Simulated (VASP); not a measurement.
# BaTiO3 in VASP: further runs

Runs on BaTiO3. Level: PBE. Tasks: electric field gradients.

Program: VASP 6.6.1. These are calculated values, not measurements. Logs are shortened: lines on timing, memory, paths and dates and some standing lists are left out, and cuts for length are marked.

## Step 1: The cell of the first run

Symmetry: P4/mmm, No. 123, tetragonal system. Conventional cell: a = 4.026 Å, b = 4.026 Å, c = 4.045 Å, α = 90.00°, β = 90.00°, γ = 90.00°. Ba (site symmetry 4/mmm) has 12 O at 2.85 Å and 8 Ti at 3.49 Å within 3.8 Å. Within 2.7 Å of Ti (site symmetry 4/mmm) lie 6 O at 2.01 to 2.02 Å. O (site symmetry 4/mmm) has 2 Ti at 2.02 Å within 2.7 Å. Within 2.7 Å of O (site symmetry mmm) lie 2 Ti at 2.01 Å.

## Step 2: Electric field gradients, PBE (13.11 Å³/atom)

The input, INCAR:

```
PREC = Accurate
ENCUT = 1000
EDIFF = 1E-8
ISMEAR = -1
SIGMA = 0.03
LREAL = F
LASPH = T
NELM = 120
ALGO = Normal
ISIF = 2
LWAVE = F
LCHARG = F
GGA = PE
LEFG = T
NBANDS = 28
GGA_COMPAT = F
```

The input, KPOINTS:

```
Automatic mesh
0
Gamma
  7 7 7
```

The input, POSCAR:

```
BaTiO3
1.0
    4.0262895137      0.0000000000      0.0000000000
    0.0000000000      4.0262895137      0.0000000000
    0.0000000000      0.0000000000      4.0446100470
Ba Ti O
1 1 3
Direct
    0.0000000000      0.0000000000      0.0000000000
    0.5000000000      0.5000000000      0.5000000000
    0.5000000000      0.5000000000      0.0000000000
    0.5000000000      0.0000000000      0.5000000000
    0.0000000000      0.5000000000      0.5000000000
```

Potentials or basis: VASP PAW PBE potentials, release 64 (Ba_sv, Ti_sv, O_h).

Started as:

```sh
$ cat potpaw_PBE.64/Ba_sv/POTCAR potpaw_PBE.64/Ti_sv/POTCAR potpaw_PBE.64/O_h/POTCAR > POTCAR
$ mpirun -np 1 vasp_std > vasp.out
```

OUTCAR:

```text
PREC = Accurate
   ENCUT = 1000
   EDIFF = 1E-8
   ISMEAR = -1
   LREAL = F
   LASPH = T
   NELM = 120
   ISIF = 2
   GGA = PE

 ion  position               nearest neighbor table
   1  0.000  0.000  0.000-   3 2.85   3 2.85   3 2.85   3 2.85   5 2.85   4 2.85   5 2.85   5 2.85
                             5 2.85   4 2.85   4 2.85   4 2.85   2 3.49   2 3.49   2 3.49   2 3.49
   2  0.500  0.500  0.500-   4 2.01   5 2.01   4 2.01   5 2.01   3 2.02   3 2.02   1 3.49   1 3.49
                             1 3.49   1 3.49   1 3.49   1 3.49   1 3.49   1 3.49
   3  0.500  0.500  0.000-   2 2.02   2 2.02   1 2.85   1 2.85   1 2.85   1 2.85
   4  0.500  0.000  0.500-   2 2.01   2 2.01   1 2.85   1 2.85   1 2.85   1 2.85
   5  0.000  0.500  0.500-   2 2.01   2 2.01   1 2.85   1 2.85   1 2.85   1 2.85

  LATTYP: Found a simple tetragonal cell.
 ALAT       =     4.0262895137
 C/A-ratio  =     1.0045502275

  Lattice vectors:

 A1 = (   4.0262895137,   0.0000000000,   0.0000000000)
 A2 = (   0.0000000000,   4.0262895137,   0.0000000000)
 A3 = (   0.0000000000,   0.0000000000,   4.0446100470)

Analysis of symmetry for initial positions (statically):
=====================================================================
 Subroutine PRICEL returns:
 Original cell was already a primitive cell.

 Routine SETGRP: Setting up the symmetry group for a
 simple tetragonal supercell.

 Subroutine GETGRP returns: Found 16 space group operations
 (whereof 16 operations were pure point group operations)
 out of a pool of 16 trial point group operations.

The static configuration has the point symmetry D_4h.

Analysis of symmetry for dynamics (positions and initial velocities):
=====================================================================
 Subroutine PRICEL returns:
 Original cell was already a primitive cell.

 Routine SETGRP: Setting up the symmetry group for a
 simple tetragonal supercell.

 Subroutine GETGRP returns: Found 16 space group operations
 (whereof 16 operations were pure point group operations)
 out of a pool of 16 trial point group operations.

The dynamic configuration has the point symmetry D_4h.

 Subroutine INISYM returns: Found 16 space group operations
 (whereof 16 operations are pure point group operations),
 and found     1 'primitive' translations

----------------------------------------------------------------------------------------

                                     Primitive cell

  volume of cell :      65.5672

  direct lattice vectors                    reciprocal lattice vectors
     4.026289514  0.000000000  0.000000000     0.248367634  0.000000000  0.000000000
     0.000000000  4.026289514  0.000000000     0.000000000  0.248367634  0.000000000
     0.000000000  0.000000000  4.044610047     0.000000000  0.000000000  0.247242624

  length of vectors
     4.026289514  4.026289514  4.044610047     0.248367634  0.248367634  0.247242624

  position of ions in fractional coordinates (direct lattice)
     0.000000000  0.000000000  0.000000000
     0.500000000  0.500000000  0.500000000
     0.500000000  0.500000000  0.000000000
     0.500000000  0.000000000  0.500000000
     0.000000000  0.500000000  0.500000000

  ion indices of the primitive-cell ions
   primitive index   ion index
                 1           1
                 2           2
                 3           3
                 4           4
                 5           5

----------------------------------------------------------------------------------------

 KPOINTS: Automatic mesh

Automatic generation of k-mesh.
 Grid dimensions read from file:
 generate k-points for:    7    7    7

 Generating k-lattice:

  Cartesian coordinates                     Fractional coordinates (reciprocal lattice)
     0.035481091  0.000000000  0.000000000     0.142857143  0.000000000  0.000000000
     0.000000000  0.035481091  0.000000000     0.000000000  0.142857143  0.000000000
     0.000000000  0.000000000  0.035320375     0.000000000  0.000000000  0.142857143

  Length of vectors
     0.035481091  0.035481091  0.035320375
[... 44 lines left out ...]
 SYSTEM =  unknown system
   PREC   = accura    normal or accurate (medium, high low for compatibility)
   ISTART =      0    job   : 0-new  1-cont  2-samecut
   ICHARG =      2    charge: 1-file 2-atom 10-const
   ISPIN  =      1    spin polarized calculation?
   LNONCOLLINEAR =      F non collinear calculations
   LSORBIT =      F    spin-orbit coupling
   LASPH  =      T    aspherical Exc in radial PAW
   ENCUT  = 1000.0 eV  73.50 Ry    8.57 a.u.  10.38 10.38 10.43*2*pi/ulx,y,z
   NELM   =    120;   NELMIN=  2; NELMDL= -5     # of ELM steps
   EDIFF  = 0.1E-07   stopping-criterion for ELM
   LREAL  =      F    real-space projection
   EDIFFG = 0.1E-06   stopping-criterion for IOM
   NSW    =      0    number of steps for IOM
   IBRION =     -1    ionic relax: 0-MD 1-quasi-New 2-CG
   NFREE  =      0    steps in history (QN), initial steepest desc. (CG)
   ISIF   =      2    stress and relaxation
   ISYM   =      2    0-nonsym 1-usesym 2-fastsym
   POTIM  = 0.5000    time-step for ionic-motion
   TEBEG  =    0.0;   TEEND  =   0.0 temperature during run
   PSTRESS=    0.0 pullay stress
   NELECT =      40.0000    total number of electrons
   NUPDOWN=      -1.0000    fix difference up-down
   EMIN   =  10.00;   EMAX   =-10.00  energy-range for DOS
   EFERMI =   0.00;   METHOD = LEGACY
   ISMEAR =    -1;   SIGMA  =   0.03  broadening in eV -4-tet -1-fermi 0-gaus
   EFERMI_NEDOS =   21; number of points for ismear=-14 and -15
   IALGO  =     38    algorithm
   IMIX   =      4    mixing-type and parameters
     AMIX     =   0.40;   BMIX     =  1.00
     AMIX_MAG =   1.60;   BMIX_MAG =  1.00
  volume/ion in A,a.u.               =      13.11        88.49
  Fermi-wavevector in a.u.,A,eV,Ry     =   1.388458  2.623804 26.229507  1.927814
  Thomas-Fermi vector in A             =   2.512582
   LORBIT       =      0    0 simple, 1 ext, 2 COOP (PROOUT), +10 PAW based schemes
   GGA     = PE    functional components
   LHFCALC =     F    Hartree Fock is set to
   AEXX    =    0.0000 exact exchange contribution
   IVDW    =     0    specifies the selected vdW correction
   LEPSILON=     F    determine dielectric tensor
   LRPA    =     F    only Hartree local field effects (RPA)
 non-spin polarized calculation
  energy-cutoff  :     1000.00
  volume of cell :       65.57
 maximum number of plane-waves:      4725
 NGX is ok and might be reduce to    42

 number of electron      39.9999991 magnetization

 Free energy of the ion-electron system (eV)
  ---------------------------------------------------
  ext. energy  EPLUGINS =         0.00000000
  ---------------------------------------------------
  free energy    TOTEN  =       -40.01061226 eV

  energy without entropy =      -40.01061226  energy(sigma->0) =      -40.01061226

 E-fermi :   4.7823     XC(G=0): -11.1465

 val. band max:        3.9532089071   @ k =   0.4286   0.4286   0.4286
 cond. band min:       5.7132532262   @ k =   0.0000   0.0000   0.0000
 fundamental gap:      1.7600443191
 Fermi energy:         4.7823252104

 k-point     1 :       0.0000    0.0000    0.0000
  band No.  band energies     occupation
      1     -52.7168      2.00000
      2     -28.9161      2.00000
      3     -28.9161      2.00000
      4     -28.9151      2.00000
      5     -20.8508      2.00000
      6     -12.8274      2.00000
[... 733 lines left out ...]
     27      12.3257      0.00000
     28      12.7704      0.00000

 [... further k-points ...]
[... 5 lines left out ...]
  --------------------------------------------------------------------------------------
  -------------------------------------------------------------------------------------
  Total        0.1860667      0.1860667     -0.1412148      0.0000000      0.0000000      0.0000000
  in kB        4.5466622      4.5466622     -3.4506748      0.0000000      0.0000000      0.0000000
  external PRESSURE =       1.8808832 kB  Pullay stress =       0.0000000 kB

 VOLUME and BASIS-vectors are now :
 -----------------------------------------------------------------------------
  energy-cutoff  :     1000.00
  volume of cell :       65.57
      direct lattice vectors                 reciprocal lattice vectors
     4.026289514  0.000000000  0.000000000     0.248367634  0.000000000  0.000000000
     0.000000000  4.026289514  0.000000000     0.000000000  0.248367634  0.000000000
     0.000000000  0.000000000  4.044610047     0.000000000  0.000000000  0.247242624

 POSITION                                       TOTAL-FORCE (eV/Angst)
 -----------------------------------------------------------------------------------
      0.00000      0.00000      0.00000         0.000000      0.000000      0.000000
      2.01314      2.01314      2.02231         0.000000      0.000000      0.000000
      2.01314      2.01314      0.00000         0.000000      0.000000      0.000000
      2.01314      0.00000      2.02231         0.000000      0.000000      0.000000
      0.00000      2.01314      2.02231         0.000000      0.000000      0.000000
 -----------------------------------------------------------------------------------
    total drift:                                0.000000     -0.000000     -0.000000

  FREE ENERGIE OF THE ION-ELECTRON SYSTEM (eV)
  ---------------------------------------------------
  free  energy   TOTEN  =       -40.0106122613 eV

  energy  without entropy=      -40.0106122613  energy(sigma->0) =      -40.01061226

 Electric field gradients (V/A^2)
---------------------------------------------------------------------
 ion       V_xx      V_yy      V_zz      V_xy      V_xz      V_yz
---------------------------------------------------------------------
   1      -0.372    -0.372     0.743    -0.000    -0.000    -0.000
   2      -1.906    -1.906     3.811    -0.000     0.000    -0.000
   3     -14.126   -14.126    28.251    -0.000    -0.000    -0.000
   4     -13.848    26.184   -12.335     0.000     0.000    -0.000
   5      26.184   -13.848   -12.335     0.000     0.000    -0.000
---------------------------------------------------------------------

 Electric field gradients after diagonalization (V/A^2)
 (convention: |V_zz| > |V_xx| > |V_yy|)
----------------------------------------------------------------------
 ion       V_xx      V_yy      V_zz     asymmetry (V_yy - V_xx)/ V_zz
----------------------------------------------------------------------
   1      -0.372    -0.372     0.743       0.000
   2      -1.906    -1.906     3.811       0.000
   3     -14.126   -14.126    28.251       0.000
   4     -13.848   -12.335    26.184       0.058
   5     -13.848   -12.335    26.184       0.058
----------------------------------------------------------------------

           NMR quadrupolar parameters

 Cq : quadrupolar parameter    Cq=e*Q*V_zz/h
 eta: asymmetry parameters     (V_yy - V_xx)/ V_zz
 Q  : nuclear electric quadrupole moment in mb (millibarn)
----------------------------------------------------------------------
 ion       Cq(MHz)       eta       Q (mb)
----------------------------------------------------------------------
   1       0.002       0.000       1.000
   2       0.009       0.000       1.000
   3       0.068       0.000       1.000
   4       0.063       0.058       1.000
   5       0.063       0.058       1.000
----------------------------------------------------------------------
```

Run time: 3.5 min. Hardware: 1 thread of Intel Xeon Platinum 8488C (Sapphire Rapids), shared host; peak memory 0.39 GiB.

What came out:

* Free energy: -40.0106 eV
* Pressure: 0.2 GPa
* Band gap on the k mesh: 1.76 eV (least direct gap 1.86 eV)
* Largest electric field gradient by atom: Ba +0.7; Ti +3.8; O +28.3, +26.2 (each value once) V/Å²

Electric field gradients, principal values (V/Å²):
```tsv
atom	least	middle	greatest (by size)
1 Ba	-0.372	-0.372	0.743
2 Ti	-1.906	-1.906	3.811
3 O	-14.126	-14.126	28.251
4 O	-12.335	-13.848	26.184
5 O	-12.335	-13.848	26.184
```

Caveat: without QUAD_EFG the Cq values of the log hold for a quadrupole moment of 1 mb, not for the nuclei; spin-orbit coupling is left out, which moves the levels of the heavy elements. A k mesh can miss the band edges.

[end of part 1 of 2]
